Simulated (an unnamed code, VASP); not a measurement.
**SnSe: VASP beside the unnamed code**

```xyz
8
Lattice="11.4956 0.0000 0.0000 0.0000 4.2177 0.0000 0.0000 0.0000 4.4895" Properties=species:S:1:pos:R:3 pbc="T T T"
Sn   10.0817    3.1633    4.0810
Sn    7.1618    1.0544    1.8362
Sn    4.3339    3.1633    2.6533
Sn    1.4140    1.0544    0.4085
Se    7.3917    3.1633    4.4177
Se    9.8518    1.0544    2.1729
Se    1.6439    3.1633    2.3166
Se    4.1039    1.0544    0.0718
```

Alike in both runs: task single point; functional PBE exchange alone; k mesh 3 × 6 × 6; occupations fermi-dirac, width 0.05 eV; no spin polarisation.

```csv
,VASP,unnamed code
version,VASP 6.6.1,unnamed code
potentials or method,"VASP PAW PBE potentials, release 64 (Sn_d, Se)",unnamed-code PAW
plane-wave cutoff (eV),520,420
valence electrons in the cell,80,120
```

The unnamed code gave:

- gap on the k mesh at the Fermi level (eV): 0.69
- least direct gap on the mesh (eV): 0.87
- pressure (GPa): 10.8
- traceless stress, the component that is largest in VASP (GPa): 1.98
- rms of the force components (eV/Å): 0.244

Task: Which values does VASP return?

Result: gap on the k mesh at the Fermi level (eV): 0.68; least direct gap on the mesh (eV): 0.86; pressure (GPa): 10.9; traceless stress, the component that is largest in VASP (GPa): 2.01; rms of the force components (eV/Å): 0.254.

VASP's potentials were made for PBE, not for PBE exchange alone. Atom by atom the forces differ by 0.012 eV/Å (rms over components). VASP's potentials hold 80 valence electrons a cell and the unnamed code's 120, so a difference there can come from the potentials and not from the codes.

Noted on the unnamed code's run: odd divisions of the mesh miss points on the zone boundary, where band edges often lie, so the gap on the mesh can be too wide.

Run times:

|  | VASP | unnamed code |
| --- | --- | --- |
| wall time | not given | 4.7 s |
| run on | 1 core | 2 threads |
| processor | AMD EPYC 7R13 | AMD EPYC 9R45 (Zen 5) |
| launch command | `mpirun -np 1 vasp_std > vasp.out` | `dft run input.yaml --threads 2 --pin off --max-ram 5120MiB --backend cpu --events-out ev --progress --plain --runs-dir out` |

Each run was timed once on a host shared with other jobs, which can slow it. A time includes anything else that the run computed. The unnamed code was a development build.
